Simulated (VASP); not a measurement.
# Co (P6/mmm) in VASP: notebook

Runs on Co. Level: PBEsol. Tasks: single point.

Program: VASP 6.6.1. These are calculated values, not measurements. Logs are shortened: lines on timing, memory, paths and dates and some standing lists are left out, and cuts for length are marked.

## (1) The cell of the first run

It takes space group P6/mmm (No. 191, hexagonal). Conventional cell: a = 3.902 Å, b = 3.902 Å, c = 2.404 Å, α = 90.00°, β = 90.00°, γ = 120.00°. Within 3.2 Å of Co (site symmetry 6/mmm) lie 14 Co at 2.40 to 2.55 Å. Within 3.0 Å of Co (site symmetry -6m2) lie 11 Co at 2.25 to 2.55 Å.

This isn't the form of Co at room conditions, which is hcp.

## (2) Single point, PBEsol, collinear spin, ferromagnetic start

Input file INCAR:

```
ALGO = Normal
EDIFF = 1E-6
ENCUT = 520
GGA = PS
ISIF = 2
ISMEAR = -1
ISPIN = 2
LASPH = True
LCHARG = True
LELF = True
LMAXMIX = 4
LORBIT = 11
LREAL = False
LVHAR = True
LWAVE = False
MAGMOM = 1.7 1.7 1.7
NBANDS = 24
NELM = 150
PREC = Accurate
SIGMA = 0.05
```

Input file KPOINTS:

```
k-points
0
Gamma
  9 9 13
```

Input file POSCAR:

```
Co
1.0
    3.9023273083      0.0000000000      0.0000000000
   -1.9511636542      3.3795145828      0.0000000000
    0.0000000000      0.0000000000      2.4040888944
Co
3
Direct
    0.0000000000      1.0000000000      0.0000000000
    0.3333333333      0.6666666667      0.5000000000
    0.6666666667      0.3333333333      0.5000000000
```

Potentials or basis: VASP PAW PBE potentials, release 64 (Co).

Command:

```console
$ cat potpaw_PBE.64/Co/POTCAR > POTCAR
$ mpirun -np 1 vasp_std > vasp.out
```

OUTCAR:

```text
EDIFF = 1E-6
   ENCUT = 520
   GGA = PS
   ISIF = 2
   ISMEAR = -1
   ISPIN = 2
   LASPH = True
   LORBIT = 11
   LREAL = False
   NELM = 150
   PREC = Accurate

 ion  position               nearest neighbor table
   1  0.000  0.000  0.000-   2 2.55   3 2.55   2 2.55   3 2.55   2 2.55   2 2.55   3 2.55   3 2.55
                             3 2.55   3 2.55   2 2.55   2 2.55
   2  0.333  0.667  0.500-   3 2.25   3 2.25   3 2.25   1 2.55   1 2.55   1 2.55   1 2.55   1 2.55
                             1 2.55
   3  0.667  0.333  0.500-   2 2.25   2 2.25   2 2.25   1 2.55   1 2.55   1 2.55   1 2.55   1 2.55
                             1 2.55

  LATTYP: Found a hexagonal cell.
 ALAT       =     3.9023273083
 C/A-ratio  =     0.6160654154

  Lattice vectors:

 A1 = (   3.9023273083,   0.0000000000,   0.0000000000)
 A2 = (  -1.9511636542,   3.3795145828,   0.0000000000)
 A3 = (   0.0000000000,   0.0000000000,   2.4040888944)

Analysis of symmetry for initial positions (statically):
=====================================================================
 Subroutine PRICEL returns:
 Original cell was already a primitive cell.

 Routine SETGRP: Setting up the symmetry group for a
 hexagonal supercell.

 Subroutine GETGRP returns: Found 24 space group operations
 (whereof 24 operations were pure point group operations)
 out of a pool of 24 trial point group operations.

The static configuration has the point symmetry D_6h.

Analysis of symmetry for dynamics (positions and initial velocities):
=====================================================================
 Subroutine PRICEL returns:
 Original cell was already a primitive cell.

 Routine SETGRP: Setting up the symmetry group for a
 hexagonal supercell.

 Subroutine GETGRP returns: Found 24 space group operations
 (whereof 24 operations were pure point group operations)
 out of a pool of 24 trial point group operations.

The dynamic configuration has the point symmetry D_6h.

Analysis of structural, dynamic, and magnetic symmetry:
=====================================================================
 Subroutine PRICEL returns:
 Original cell was already a primitive cell.

 Routine SETGRP: Setting up the symmetry group for a
 hexagonal supercell.

 Subroutine GETGRP returns: Found 24 space group operations
 (whereof 24 operations were pure point group operations)
 out of a pool of 24 trial point group operations.

The overall configuration has the point symmetry D_6h.

 Subroutine INISYM returns: Found 24 space group operations
 (whereof 24 operations are pure point group operations),
 and found     1 'primitive' translations

----------------------------------------------------------------------------------------

                                     Primitive cell

  volume of cell :      31.7051

  direct lattice vectors                    reciprocal lattice vectors
     3.902327308  0.000000000  0.000000000     0.256257336  0.147950242  0.000000000
    -1.951163654  3.379514583  0.000000000     0.000000000  0.295900484  0.000000000
     0.000000000  0.000000000  2.404088894     0.000000000  0.000000000  0.415957997

  length of vectors
     3.902327308  3.902327308  2.404088894     0.295900484  0.295900484  0.415957997

  position of ions in fractional coordinates (direct lattice)
     0.000000000  0.000000000  0.000000000
     0.333333333  0.666666667  0.500000000
     0.666666667  0.333333333  0.500000000

  ion indices of the primitive-cell ions
   primitive index   ion index
                 1           1
                 2           2
                 3           3

----------------------------------------------------------------------------------------

 KPOINTS: k-points

Automatic generation of k-mesh.
 Grid dimensions read from file:
 generate k-points for:    9    9   13

 Generating k-lattice:

  Cartesian coordinates                     Fractional coordinates (reciprocal lattice)
     0.028473037  0.016438916  0.000000000     0.111111111  0.000000000  0.000000000
     0.000000000  0.032877832  0.000000000     0.000000000  0.111111111  0.000000000
     0.000000000  0.000000000  0.031996769     0.000000000  0.000000000  0.076923077

  Length of vectors
     0.032877832  0.032877832  0.031996769

  Shift w.r.t. Gamma in fractional coordinates (k-lattice)
     0.000000000  0.000000000  0.000000000

 Subroutine IBZKPT returns following result:
 ===========================================

 Found     84 irreducible k-points:

 Following reciprocal coordinates:
            Coordinates               Weight
  0.000000  0.000000  0.000000      1.000000
  0.111111  0.000000  0.000000      6.000000
  0.222222  0.000000  0.000000      6.000000
  0.333333  0.000000  0.000000      6.000000
  0.444444  0.000000  0.000000      6.000000
  0.111111  0.111111  0.000000      6.000000
[... 16 lines left out ...]
  0.333333  0.222222  0.076923     24.000000
  0.333333  0.333333  0.076923      4.000000
 [... further k-points ...]
   k-points           NKPTS =     84   k-points in BZ     NKDIM =     84   number of bands    NBANDS=     24
   number of dos      NEDOS =    301   number of ions     NIONS =      3
   total plane-waves  NPLWV =  16200
   dimension x,y,z NGX =    30 NGY =   30 NGZ =   18
   dimension x,y,z NGXF=    60 NGYF=   60 NGZF=   36
   ions per type =               3
   NGX,Y,Z   is equivalent  to a cutoff of  12.78, 12.78, 12.45 a.u.
   NGXF,Y,Z  is equivalent  to a cutoff of  25.56, 25.56, 24.89 a.u.
 SYSTEM =  unknown system
   PREC   = accura    normal or accurate (medium, high low for compatibility)
   ISTART =      0    job   : 0-new  1-cont  2-samecut
   ICHARG =      2    charge: 1-file 2-atom 10-const
   ISPIN  =      2    spin polarized calculation?
   LNONCOLLINEAR =      F non collinear calculations
   LSORBIT =      F    spin-orbit coupling
   LASPH  =      T    aspherical Exc in radial PAW
   ENCUT  =  520.0 eV  38.22 Ry    6.18 a.u.   7.26  7.26  4.47*2*pi/ulx,y,z
   NELM   =    150;   NELMIN=  2; NELMDL= -5     # of ELM steps
   EDIFF  = 0.1E-05   stopping-criterion for ELM
   LREAL  =      F    real-space projection
   EDIFFG = 0.1E-04   stopping-criterion for IOM
   NSW    =      0    number of steps for IOM
   IBRION =     -1    ionic relax: 0-MD 1-quasi-New 2-CG
   NFREE  =      0    steps in history (QN), initial steepest desc. (CG)
   ISIF   =      2    stress and relaxation
   ISYM   =      2    0-nonsym 1-usesym 2-fastsym
   POTIM  = 0.5000    time-step for ionic-motion
   TEBEG  =    0.0;   TEEND  =   0.0 temperature during run
   PSTRESS=    0.0 pullay stress
   NELECT =      27.0000    total number of electrons
   NUPDOWN=      -1.0000    fix difference up-down
   EMIN   =  10.00;   EMAX   =-10.00  energy-range for DOS
   EFERMI =   0.00;   METHOD = LEGACY
   ISMEAR =    -1;   SIGMA  =   0.05  broadening in eV -4-tet -1-fermi 0-gaus
   EFERMI_NEDOS =   21; number of points for ismear=-14 and -15
   IALGO  =     38    algorithm
   IMIX   =      4    mixing-type and parameters
     AMIX     =   0.40;   BMIX     =  1.00
     AMIX_MAG =   1.60;   BMIX_MAG =  1.00
  volume/ion in A,a.u.               =      10.57        71.32
  Fermi-wavevector in a.u.,A,eV,Ry     =   1.551743  2.932370 32.761571  2.407908
  Thomas-Fermi vector in A             =   2.656219
   LORBIT       =     11    0 simple, 1 ext, 2 COOP (PROOUT), +10 PAW based schemes
   GGA     = PS    functional components
   LHFCALC =     F    Hartree Fock is set to
   AEXX    =    0.0000 exact exchange contribution
   IVDW    =     0    specifies the selected vdW correction
   LEPSILON=     F    determine dielectric tensor
   LRPA    =     F    only Hartree local field effects (RPA)
 spin polarized calculation
  energy-cutoff  :      520.00
  volume of cell :       31.71
 maximum number of plane-waves:       903
 NGX is ok and might be reduce to    30

 number of electron      26.9999993 magnetization       4.8852424

 Free energy of the ion-electron system (eV)
  ---------------------------------------------------
  ext. energy  EPLUGINS =         0.00000000
  ---------------------------------------------------
  free energy    TOTEN  =       -22.94670504 eV

  energy without entropy =      -22.93114181  energy(sigma->0) =      -22.93892343

 E-fermi :  10.5627     XC(G=0): -13.7257

 val. band max:       10.5620987686   @ k =   0.4444   0.0000   0.1538
 cond. band min:      10.5645807168   @ k =   0.3333   0.3333   0.4615
 fundamental gap:      0.0024819482
 Fermi energy:        10.5626625768

 spin component 1

 k-point     1 :       0.0000    0.0000    0.0000
  band No.  band energies     occupation
      1       1.3217      1.00000
      2       5.6632      1.00000
      3       6.9842      1.00000
      4       6.9842      1.00000
      5       7.0313      1.00000
      6       7.0313      1.00000
[... 16 lines left out ...]
     23      26.8690      0.00000
     24      33.7897      0.00000
[... 598 lines left out ...]
      2       5.0231      1.00000
      3       5.0231      1.00000
      4       6.9435      1.00000
      5       6.9435      1.00000
      6       7.2691      1.00000
[... 16 lines left out ...]
     23      30.1425      0.00000
     24      30.2124      0.00000

 [... further k-points ...]

 spin component 2

 k-point     1 :       0.0000    0.0000    0.0000
  band No.  band energies     occupation
      1       1.4139      1.00000
      2       6.8467      1.00000
      3       8.1247      1.00000
      4       8.1247      1.00000
      5       8.1567      1.00000
      6       8.1567      1.00000
[... 16 lines left out ...]
     23      27.0992      0.00000
     24      34.2399      0.00000
[... 598 lines left out ...]
      2       5.4535      1.00000
      3       5.4535      1.00000
      4       8.3402      1.00000
      5       8.3402      1.00000
      6       8.4922      1.00000
[... 16 lines left out ...]
     23      30.4182      0.00000
     24      30.5603      0.00000

 [... further k-points ...]

------------------------ aborting loop because EDIFF is reached ----------------------------------------

  FORCE on cell =-STRESS in cart. coord.  units (eV):
  Direction    XX          YY          ZZ          XY          YZ          ZX
  --------------------------------------------------------------------------------------
  -------------------------------------------------------------------------------------
  Total       -0.1970514     -0.1970514     -0.1751120      0.0000000     -0.0000000      0.0000000
  in kB       -9.9577602     -9.9577602     -8.8490768      0.0000000     -0.0000000      0.0000000
  external PRESSURE =      -9.5881991 kB  Pullay stress =       0.0000000 kB

 VOLUME and BASIS-vectors are now :
 -----------------------------------------------------------------------------
  energy-cutoff  :      520.00
  volume of cell :       31.71
      direct lattice vectors                 reciprocal lattice vectors
     3.902327308  0.000000000  0.000000000     0.256257336  0.147950242  0.000000000
    -1.951163654  3.379514583  0.000000000     0.000000000  0.295900484  0.000000000
     0.000000000  0.000000000  2.404088894     0.000000000  0.000000000  0.415957997

 POSITION                                       TOTAL-FORCE (eV/Angst)
 -----------------------------------------------------------------------------------
      0.00000      0.00000      0.00000         0.000000      0.000000      0.000000
     -0.00000      2.25301      1.20204        -0.000000      0.000000      0.000000
      1.95116      1.12650      1.20204         0.000000     -0.000000      0.000000
 -----------------------------------------------------------------------------------
    total drift:                               -0.000000      0.000000      0.000000

  FREE ENERGIE OF THE ION-ELECTRON SYSTEM (eV)
  ---------------------------------------------------
  free  energy   TOTEN  =       -22.9467050401 eV

  energy  without entropy=      -22.9311418129  energy(sigma->0) =      -22.93892343

 total charge

# of ion       s       p       d       tot
------------------------------------------
    1        0.481   0.532   7.264   8.277
    2        0.517   0.561   7.299   8.377
    3        0.517   0.561   7.299   8.377
--------------------------------------------------
tot          1.515   1.655  21.862  25.031

 magnetization (x)

# of ion       s       p       d       tot
------------------------------------------
    1       -0.008  -0.049   1.658   1.601
    2       -0.010  -0.043   1.705   1.652
    3       -0.010  -0.043   1.705   1.652
--------------------------------------------------
tot         -0.028  -0.134   5.067   4.905
```

It took 92 s on 1 thread of AMD EPYC 9R14 (Zen 4), shared host; peak memory 0.18 GiB.

Results:

```
Free energy                                           : -22.9467 eV
Pressure                                              : -1.0 GPa
Net moment                                            : 4.89 μB per cell
Site moments                                          : Co +1.60, +1.65 (each value once) μB
Valence electrons inside the program's atomic spheres : Co 8.28, 8.38 (each value once)
```

Stress tensor (GPa, compression positive):
```
-1.00  0.00  0.00
 0.00 -1.00  0.00
 0.00  0.00 -0.88
```

Levels at points of the mesh, in eV from the Fermi level:
Spin up:
```tsv
k point	band 13	band 14	band 15	band 16	band 17	band 18	band 19	band 20
(0.00, 0.00, 0.00)	-1.92	-1.92	-0.66	-0.66	6.55	6.55	6.55	6.55
```
Spin down:
```
           k point  band 7  band 8  band 9  band 10  band 11  band 12  band 13  band 14  band 15  band 16
(0.00, 0.00, 0.00)   -2.00   -1.35   -0.78    -0.78    -0.19    -0.19    -0.16    -0.16     1.33     1.33
```

Caveat: the PAW data sets were made with another functional, which shifts forces and pressure a little.

## (3) Single point, PBEsol, collinear spin, ferromagnetic start (9.30 Å³/atom)

This run uses another cell than the first one, of 9.30 Å³/atom.

Input file INCAR:

```
PREC = Accurate
ENCUT = 520
EDIFF = 1E-7
ISMEAR = -1
SIGMA = 0.05
LREAL = F
LASPH = T
NELM = 150
ALGO = Normal
ISIF = 2
LWAVE = F
LCHARG = F
ISPIN = 2
MAGMOM = 1.657 1.698 1.698
LORBIT = 11
LMAXMIX = 4
GGA = PS
NBANDS = 24
```

Input file KPOINTS:

```
regular mesh
0
Gamma
  11 11 15
```

Input file POSCAR:

```
Co
1.0
    3.7395377107      0.0000000000      0.0000000000
   -1.8697688554      3.2385346559      0.0000000000
    0.0000000000      0.0000000000      2.3037998533
Co
3
Direct
    0.0000000000      1.0000000000      0.0000000000
    0.3333333333      0.6666666667      0.5000000000
    0.6666666667      0.3333333333      0.5000000000
```

Potentials or basis: VASP PAW PBE potentials, release 64 (Co).

Command:

```console
$ cat potpaw_PBE.64/Co/POTCAR > POTCAR
$ mpirun -np 1 vasp_std > vasp.out
```

Run time: 2.1 min. Hardware: 1 thread of AMD EPYC 9R14 (Zen 4), shared host; peak memory 0.2 GiB.

The run converged. Its results:

| Item | Value |
| --- | --- |
| Free energy | -22.5551 eV |
| Pressure | 37.8 GPa |
| Net moment | 4.42 μB per cell |
| Site moments | Co +1.48, +1.45 (each value once) μB |
| Valence electrons inside the program's atomic spheres | Co 8.57, 8.68 (each value once) |

Stress tensor (GPa, compression positive):
```
39.19  0.00  0.00
 0.00 39.19  0.00
 0.00  0.00 35.10
```

Levels at points of the mesh, in eV from the Fermi level:
Spin up:
```
           k point  band 14  band 15  band 16  band 17  band 18  band 19
(0.00, 0.00, 0.00)    -1.96    -0.40    -0.40     7.39     7.39     7.41
```
Spin down:
```tsv
k point	band 7	band 8	band 9	band 10	band 11	band 12	band 13	band 14	band 15	band 16
(0.00, 0.00, 0.00)	-2.49	-1.75	-1.08	-1.08	-0.41	-0.41	-0.34	-0.34	1.44	1.44
```

Caveat: the cell stands under pressure; the PAW data sets were made with another functional, which shifts forces and pressure a little.
